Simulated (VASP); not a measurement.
# ZrSiO4 in VASP: single point with PBEsol

Aim: the single point of ZrSiO4 with PBEsol.

All numbers are computed with VASP 6.6.1; they aren't measurements. Logs are shortened: lines on timing, memory, paths and dates and some standing lists are left out, and cuts for length are marked.

### Step 1. The cell of the first run

The typed cell holds 36 atoms: a = 6.616 Å, b = 6.616 Å, c = 10.113 Å, α = 109.09°, β = 109.09°, γ = 90.00°.

### Step 2. Single point, PBEsol

The input, INCAR:

```
  PREC = Accurate
  ENCUT = 600
  EDIFF = 1E-6
  ISMEAR = 0
  SIGMA = 0.02
  LREAL = Auto
  LASPH = True
  NELM = 120
  ALGO = Normal
  ISIF = 2
  LWAVE = False
  LCHARG = False
  GGA = PS
  NBANDS = 144
  GGA_COMPAT = False
```

The input, KPOINTS:

```
regular mesh
0
Gamma
  2 2 2
```

The input, POSCAR:

```
ZrSiO4
1.0
    0.0000000000     -6.6161706952      0.0000000000
    6.6161706952      0.0000000000      0.0000000000
   -3.3080853476      3.3080853476      8.9654081554
Zr Si O
6 6 24
Direct
    0.3321375619      0.3321205328      0.6660157148
   -0.0011485172     -0.0011864188     -0.0006500232
    0.6654934730      0.6654560697      0.3326781067
    0.5822021485      0.0821089520      0.1660137942
    0.2488336735      0.7487889071      0.4993432153
    0.9154740742      0.4154748226      0.8326748589
    0.1655242582      0.1654716734      0.3326816862
    0.8321690547      0.8321406736      0.6660052188
    0.4988224643      0.4987699056     -0.0006545215
    0.0821409554      0.5821474518      0.1660123298
    0.7488233010      0.2488018201      0.4993436636
    0.4155121834      0.9154435534      0.8326852621
    0.6230263553      0.4385306446      0.8787940720
    0.2897658443      0.1052399760      0.2121514065
    0.9564010705      0.7719122215      0.5454772249
    0.0218959909      0.7063836919      0.0454846443
    0.6886394990      0.3730315406      0.3788109631
    0.3552839382      0.0396801385      0.7121509236
    0.0218348139      0.3373872597      0.0454743917
    0.6885556083      0.0040369886      0.3788042106
    0.3552057252      0.6706893960      0.7121332214
    0.9207682153      0.1051754169      0.2121358265
    0.5874078078      0.7718439457      0.5454639687
    0.2540498566      0.4385107870      0.8788204350
    0.5590836929      0.3745339726      0.1198746615
    0.2257355662      0.0412421370      0.4532170002
    0.8923983024      0.7079124517      0.7865423554
    0.9579383930      0.6424224799      0.2865623191
    0.6245702263      0.3090501700      0.6198648448
    0.2912810246      0.9756750632      0.9532177196
    0.3269102400      0.6423953544      0.2865485086
    0.9935800619      0.3090982295      0.6198855426
    0.6602723087      0.9757237933      0.9532250710
    0.2257637198      0.4102339814      0.4532105089
    0.8924708935      0.0769061777      0.7865426747
    0.5591064758      0.7435281016      0.1198897634
```

Potentials or basis: VASP PAW PBE potentials, release 64 (Zr_sv, Si, O).

On the command line:

```sh
> cat potpaw_PBE.64/Zr_sv/POTCAR potpaw_PBE.64/Si/POTCAR potpaw_PBE.64/O/POTCAR > POTCAR
> mpirun -np 1 vasp_std > vasp.out
```

OUTCAR:

```text
PREC = Accurate
   ENCUT = 600
   EDIFF = 1E-6
   ISMEAR = 0
   LREAL = Auto
   LASPH = True
   NELM = 120
   ISIF = 2
   GGA = PS

 ion  position               nearest neighbor table
   1  0.332  0.332  0.666-  32 2.13  21 2.13  18 2.13  29 2.13  13 2.26  26 2.26  24 2.26  34 2.27
                             9 2.99   7 2.99   6 3.63   5 3.63   6 3.63   5 3.63
   2  0.999  0.999  0.999-  30 2.13  16 2.13  19 2.13  33 2.13  22 2.26  35 2.26  27 2.26  14 2.26
                             7 2.99   8 2.99   4 3.63   6 3.63   6 3.63   4 3.63
   3  0.665  0.665  0.333-  17 2.13  28 2.13  20 2.13  31 2.13  36 2.26  23 2.26  15 2.26  25 2.27
                             8 2.99   9 2.99   4 3.63   5 3.63   5 3.63   4 3.63
   4  0.582  0.082  0.166-  25 2.13  22 2.13  14 2.13  36 2.13  33 2.26  20 2.26  30 2.26  17 2.26
                            12 2.99  11 2.99   2 3.63   3 3.63   3 3.63   2 3.63
   5  0.249  0.749  0.499-  34 2.13  15 2.13  23 2.13  26 2.13  31 2.26  28 2.26  21 2.26  18 2.26
                            10 2.99  12 2.99   3 3.63   1 3.63   3 3.63   1 3.63
   6  0.915  0.415  0.833-  35 2.13  13 2.13  27 2.13  24 2.13  32 2.26  19 2.26  29 2.27  16 2.27
                            11 2.99  10 2.99   1 3.63   1 3.63   2 3.63   2 3.63
   7  0.166  0.165  0.333-  34 1.63  22 1.63  26 1.63  14 1.63   2 2.99   1 2.99
   8  0.832  0.832  0.666-  15 1.63  23 1.63  27 1.63  35 1.63   3 2.99   2 2.99
   9  0.499  0.499  0.999-  25 1.63  36 1.63  24 1.63  13 1.63   1 2.99   3 2.99
  10  0.082  0.582  0.166-  16 1.63  19 1.63  28 1.63  31 1.63   5 2.99   6 2.99
  11  0.749  0.249  0.499-  17 1.63  32 1.63  29 1.63  20 1.63   4 2.99   6 2.99
  12  0.416  0.915  0.833-  30 1.63  33 1.63  21 1.63  18 1.63   4 2.99   5 2.99
  13  0.623  0.439  0.879-   9 1.63   6 2.13   1 2.26
  14  0.290  0.105  0.212-   7 1.63   4 2.13   2 2.26
  15  0.956  0.772  0.545-   8 1.63   5 2.13   3 2.26
  16  0.022  0.706  0.045-  10 1.63   2 2.13   6 2.27
  17  0.689  0.373  0.379-  11 1.63   3 2.13   4 2.26
  18  0.355  0.040  0.712-  12 1.63   1 2.13   5 2.26
[... 16 lines left out ...]
  35  0.892  0.077  0.787-   8 1.63   6 2.13   2 2.26
  36  0.559  0.744  0.120-   9 1.63   4 2.13   3 2.26

  LATTYP: Found a body centered tetragonal cell.
 ALAT       =     6.6161706952
 C/A-ratio  =     2.7101501967

  Lattice vectors:

 A1 = (  -3.3080853476,  -3.3080853476,  -8.9654081554)
 A2 = (   3.3080853476,   3.3080853476,  -8.9654081554)
 A3 = (   3.3080853476,  -3.3080853476,   8.9654081554)

Analysis of symmetry for initial positions (statically):
=====================================================================
 Subroutine PRICEL returns:
 Original cell was already a primitive cell.

 Routine SETGRP: Setting up the symmetry group for a
 body centered tetragonal supercell.

 Subroutine GETGRP returns: Found  1 space group operations
 (whereof  1 operations were pure point group operations)
 out of a pool of 16 trial point group operations.

The static configuration has the point symmetry C_1 .

Analysis of symmetry for dynamics (positions and initial velocities):
=====================================================================
 Subroutine PRICEL returns:
 Original cell was already a primitive cell.

 Routine SETGRP: Setting up the symmetry group for a
 body centered tetragonal supercell.

 Subroutine GETGRP returns: Found  1 space group operations
 (whereof  1 operations were pure point group operations)
 out of a pool of 16 trial point group operations.

The dynamic configuration has the point symmetry C_1 .

 Subroutine INISYM returns: Found  1 space group operations
 (whereof  1 operations are pure point group operations),
 and found     1 'primitive' translations

----------------------------------------------------------------------------------------

                                     Primitive cell

  volume of cell :     392.4492

  direct lattice vectors                    reciprocal lattice vectors
     0.000000000 -6.616170695  0.000000000     0.000000000 -0.151144831  0.055769909
     6.616170695  0.000000000  0.000000000     0.151144831  0.000000000  0.055769909
    -3.308085348  3.308085348  8.965408155     0.000000000  0.000000000  0.111539819

  length of vectors
     6.616170695  6.616170695 10.112635696     0.161105688  0.161105688  0.111539819

  position of ions in fractional coordinates (direct lattice)
     0.332137562  0.332120533  0.666015715
     0.998851483  0.998813581  0.999349977
     0.665493473  0.665456070  0.332678107
     0.582202149  0.082108952  0.166013794
     0.248833674  0.748788907  0.499343215
     0.915474074  0.415474823  0.832674859
[... 28 lines left out ...]
     0.892470893  0.076906178  0.786542675
     0.559106476  0.743528102  0.119889763

  ion indices of the primitive-cell ions
   primitive index   ion index
                 1           1
                 2           2
                 3           3
                 4           4
                 5           5
                 6           6
[... 28 lines left out ...]
                35          35
                36          36

----------------------------------------------------------------------------------------

 KPOINTS: regular mesh

Automatic generation of k-mesh.
 Grid dimensions read from file:
 generate k-points for:    2    2    2

 Generating k-lattice:

  Cartesian coordinates                     Fractional coordinates (reciprocal lattice)
     0.000000000 -0.075572415  0.027884955     0.500000000  0.000000000  0.000000000
     0.075572415  0.000000000  0.027884955     0.000000000  0.500000000  0.000000000
     0.000000000  0.000000000  0.055769909     0.000000000  0.000000000  0.500000000

  Length of vectors
     0.080552844  0.080552844  0.055769909

  Shift w.r.t. Gamma in fractional coordinates (k-lattice)
     0.000000000  0.000000000  0.000000000

 Subroutine IBZKPT returns following result:
 ===========================================

 Found      8 irreducible k-points:

 Following reciprocal coordinates:
            Coordinates               Weight
  0.000000  0.000000  0.000000      1.000000
  0.500000  0.000000 -0.000000      1.000000
  0.000000  0.500000  0.500000      1.000000
  0.500000  0.000000  0.500000      1.000000
  0.000000  0.500000 -0.000000      1.000000
  0.500000  0.500000 -0.000000      1.000000
  0.500000  0.500000  0.500000      1.000000
  0.000000  0.000000  0.500000      1.000000
   k-points           NKPTS =      8   k-points in BZ     NKDIM =      8   number of bands    NBANDS=    144
   number of dos      NEDOS =    301   number of ions     NIONS =     36
   total plane-waves  NPLWV = 244944
   dimension x,y,z NGX =    54 NGY =   54 NGZ =   84
   dimension x,y,z NGXF=   108 NGYF=  108 NGZF=  168
   ions per type =               6   6  24
   NGX,Y,Z   is equivalent  to a cutoff of  13.57, 13.57, 13.81 a.u.
   NGXF,Y,Z  is equivalent  to a cutoff of  27.14, 27.14, 27.62 a.u.
 SYSTEM =  unknown system
   PREC   = accura    normal or accurate (medium, high low for compatibility)
   ISTART =      0    job   : 0-new  1-cont  2-samecut
   ICHARG =      2    charge: 1-file 2-atom 10-const
   ISPIN  =      1    spin polarized calculation?
   LNONCOLLINEAR =      F non collinear calculations
   LSORBIT =      F    spin-orbit coupling
   LASPH  =      T    aspherical Exc in radial PAW
   ENCUT  =  600.0 eV  44.10 Ry    6.64 a.u.  13.21 13.21 20.20*2*pi/ulx,y,z
   NELM   =    120;   NELMIN=  2; NELMDL= -5     # of ELM steps
   EDIFF  = 0.1E-05   stopping-criterion for ELM
   LREAL  =      T    real-space projection
   EDIFFG = 0.1E-04   stopping-criterion for IOM
   NSW    =      0    number of steps for IOM
   IBRION =     -1    ionic relax: 0-MD 1-quasi-New 2-CG
   NFREE  =      0    steps in history (QN), initial steepest desc. (CG)
   ISIF   =      2    stress and relaxation
   ISYM   =      2    0-nonsym 1-usesym 2-fastsym
   POTIM  = 0.5000    time-step for ionic-motion
   TEBEG  =    0.0;   TEEND  =   0.0 temperature during run
   PSTRESS=    0.0 pullay stress
   NELECT =     240.0000    total number of electrons
   NUPDOWN=      -1.0000    fix difference up-down
   EMIN   =  10.00;   EMAX   =-10.00  energy-range for DOS
   EFERMI =   0.00;   METHOD = LEGACY
   ISMEAR =     0;   SIGMA  =   0.02  broadening in eV -4-tet -1-fermi 0-gaus
   EFERMI_NEDOS =   21; number of points for ismear=-14 and -15
   IALGO  =     38    algorithm
   IMIX   =      4    mixing-type and parameters
     AMIX     =   0.40;   BMIX     =  1.00
     AMIX_MAG =   1.60;   BMIX_MAG =  1.00
  volume/ion in A,a.u.               =      10.90        73.57
  Fermi-wavevector in a.u.,A,eV,Ry     =   1.389582  2.625929 26.271997  1.930937
  Thomas-Fermi vector in A             =   2.513599
   LORBIT       =      0    0 simple, 1 ext, 2 COOP (PROOUT), +10 PAW based schemes
   GGA     = PS    functional components
   LHFCALC =     F    Hartree Fock is set to
   AEXX    =    0.0000 exact exchange contribution
   IVDW    =     0    specifies the selected vdW correction
   LEPSILON=     F    determine dielectric tensor
   LRPA    =     F    only Hartree local field effects (RPA)
 non-spin polarized calculation
 Gauss-broadening in eV      SIGMA  =   0.02
  energy-cutoff  :      600.00
  volume of cell :      392.45
 maximum number of plane-waves:     13143
 NGX is ok and might be reduce to    54
   NGX = 27   NGY = 27   NGZ = 41

 number of electron     240.0000013 magnetization

 Free energy of the ion-electron system (eV)
  ---------------------------------------------------
  ext. energy  EPLUGINS =         0.00000000
  ---------------------------------------------------
  free energy    TOTEN  =      -329.77090889 eV

  energy without entropy =     -329.77090889  energy(sigma->0) =     -329.77090889

 E-fermi :   4.7517     XC(G=0): -11.2854

 val. band max:        4.6368270783   @ k =   0.0000   0.0000   0.0000
 cond. band min:       9.3606737168   @ k =   0.5000   0.5000  -0.0000
 fundamental gap:      4.7238466385
 Fermi energy:         4.7516646993

 k-point     1 :       0.0000    0.0000    0.0000
  band No.  band energies     occupation
      1     -42.7666      2.00000
      2     -42.7592      2.00000
      3     -42.7592      2.00000
      4     -42.7447      2.00000
      5     -42.7446      2.00000
      6     -42.7373      2.00000
[... 1069 lines left out ...]
    131      10.4925      0.00000
    132      10.4926      0.00000
 [bands above 132 left out]

------------------------ aborting loop because EDIFF is reached ----------------------------------------

  FORCE on cell =-STRESS in cart. coord.  units (eV):
  Direction    XX          YY          ZZ          XY          YZ          ZX
  --------------------------------------------------------------------------------------
  -------------------------------------------------------------------------------------
  Total        0.4696881      0.4627847      1.7684949      0.0025921     -0.0054658      0.0130082
  in kB        1.9175056      1.8893223      7.2198956      0.0105821     -0.0223144      0.0531060
  external PRESSURE =       3.6755745 kB  Pullay stress =       0.0000000 kB

 VOLUME and BASIS-vectors are now :
 -----------------------------------------------------------------------------
  energy-cutoff  :      600.00
  volume of cell :      392.45
      direct lattice vectors                 reciprocal lattice vectors
     0.000000000 -6.616170695  0.000000000     0.000000000 -0.151144831  0.055769909
     6.616170695  0.000000000  0.000000000     0.151144831  0.000000000  0.055769909
    -3.308085348  3.308085348  8.965408155     0.000000000  0.000000000  0.111539819

 POSITION                                       TOTAL-FORCE (eV/Angst)
 -----------------------------------------------------------------------------------
     -0.00587      0.00576      5.97110        -0.000400     -0.001468     -0.001959
      3.30239     -3.30264      8.95958        -0.000509     -0.000113     -0.001446
      3.30224     -3.30249      2.98260         0.000224     -0.000300     -0.001270
     -0.00594     -3.30276      1.48838        -0.000611      0.002128     -0.001108
      3.30225      0.00554      4.47682         0.000159      0.001306     -0.000641
     -0.00571     -3.30237      7.46527        -0.000576      0.000720     -0.001144
[... 28 lines left out ...]
     -2.09313     -3.30279      7.05168         0.062116      0.001441      0.038064
      4.52270     -3.30254      1.07486         0.063246      0.000138      0.037080
 -----------------------------------------------------------------------------------
    total drift:                                0.011765     -0.014531     -0.003776

  FREE ENERGIE OF THE ION-ELECTRON SYSTEM (eV)
  ---------------------------------------------------
  free  energy   TOTEN  =      -329.7709088892 eV

  energy  without entropy=     -329.7709088892  energy(sigma->0) =     -329.77090889
```

Run time: 31 min. Hardware: 1 thread of Intel Xeon 8259CL, shared host; peak memory 0.75 GiB.

What came out:

```yaml
Free_energy: -329.7709 eV
Pressure: 0.4 GPa
Largest_force: 0.076 eV/Å
Band_gap_on_the_k_mesh: 4.72 eV
```

Forces on the atoms (eV/Å):
```
Zr   0.000 -0.001 -0.002
Zr  -0.001  0.000 -0.001
Zr   0.000  0.000 -0.001
Zr  -0.001  0.002 -0.001
Zr   0.000  0.001 -0.001
Zr  -0.001  0.001 -0.001
Si   0.000 -0.001  0.000
Si   0.000 -0.001  0.002
Si   0.001  0.000  0.000
Si   0.002 -0.003  0.002
Si   0.002 -0.002  0.000
Si   0.002 -0.002 -0.001
O    0.000 -0.064 -0.037
O   -0.001 -0.062 -0.038
O   -0.001 -0.064 -0.039
O    0.063  0.000 -0.037
O    0.063  0.001 -0.036
O    0.063  0.001 -0.035
O   -0.064 -0.001 -0.036
O   -0.063  0.000 -0.036
O   -0.063  0.000 -0.035
O    0.000  0.065 -0.039
O    0.000  0.064 -0.038
O    0.000  0.064 -0.039
O   -0.064  0.001  0.037
O   -0.064  0.000  0.037
O   -0.064  0.001  0.037
O    0.000  0.064  0.036
O    0.001  0.062  0.038
O    0.002  0.063  0.037
O    0.000 -0.063  0.037
O   -0.001 -0.063  0.039
O    0.000 -0.063  0.038
O    0.062  0.000  0.038
O    0.062  0.001  0.038
O    0.063  0.000  0.037
```

Levels at points of the mesh, in eV from the valence-band top:
| k point | band 116 | band 117 | band 118 | band 119 | band 120 | band 121 | band 122 | band 123 | band 124 | band 125 |
| --- | --- | --- | --- | --- | --- | --- | --- | --- | --- | --- |
| (0.00, 0.00, 0.00) | -0.42 | -0.42 | -0.42 | -0.42 | 0.00 | 4.95 | 5.17 | 5.17 | 5.35 | 5.41 |
| (0.50, 0.00, 0.00) | -0.62 | -0.35 | -0.35 | -0.26 | -0.18 | 4.90 | 4.96 | 4.96 | 5.09 | 5.09 |
| (0.00, 0.50, 0.50) | -0.62 | -0.35 | -0.35 | -0.26 | -0.18 | 4.90 | 4.96 | 4.96 | 5.09 | 5.09 |
| (0.50, 0.00, 0.50) | -0.62 | -0.35 | -0.35 | -0.26 | -0.18 | 4.90 | 4.96 | 4.96 | 5.09 | 5.09 |
| (0.00, 0.50, 0.00) | -0.62 | -0.35 | -0.35 | -0.26 | -0.18 | 4.90 | 4.96 | 4.96 | 5.09 | 5.09 |
| (0.50, 0.50, 0.00) | -0.62 | -0.51 | -0.51 | -0.51 | -0.51 | 4.72 | 4.72 | 4.72 | 4.72 | 4.75 |
| (0.50, 0.50, 0.50) | -0.62 | -0.51 | -0.51 | -0.51 | -0.51 | 4.72 | 4.72 | 4.72 | 4.72 | 4.75 |
| (0.00, 0.00, 0.50) | -0.29 | -0.29 | -0.29 | -0.05 | -0.05 | 5.00 | 5.00 | 5.50 | 5.50 | 5.54 |

Caveat: the k points lie up to 0.51 Å⁻¹ apart; the PAW data sets were made with another functional, which shifts forces and pressure a little. A k mesh can miss the band edges.
